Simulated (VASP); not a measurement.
A run of VASP 6.6.1:

Contents of INCAR:

```
  PREC = Accurate
  ENCUT = 600
  EDIFF = 1E-6
  ISMEAR = 0
  SIGMA = 0.15
  LREAL = F
  LASPH = T
  NELM = 120
  ALGO = Normal
  ISIF = 2
  LWAVE = F
  LCHARG = F
  GGA = PS
  NBANDS = 13
  GGA_COMPAT = F
```

File KPOINTS:

```
Automatic mesh
0
Gamma
  22 22 22
```

File POSCAR:

```
O
1.0
    0.0000000000      1.6697512001      5.0814476580
    1.6754759338      0.0000000000      5.0814476580
    1.6754759338      1.6697512001      0.0000000000
O
2
Direct
    0.0675080576      0.0675080576      0.9324919424
    0.9324919424      0.9324919424      0.0675080576
```

Potentials or basis: VASP PAW PBE potentials, release 64 (O).

Command:

```bash
$ cat potpaw_PBE.64/O/POTCAR > POTCAR
$ mpirun -np 1 vasp_std > vasp.out
```

Hardware: 1 thread of Oxide Virtual Turin-like Processor (shared host).

Task: Estimate the wall time of this run.

Result: Run time: 16 min on 1 thread of Oxide Virtual Turin-like Processor, on a shared host, peak memory 0.58 GiB. Counts: scf iterations 11, k points 1530.
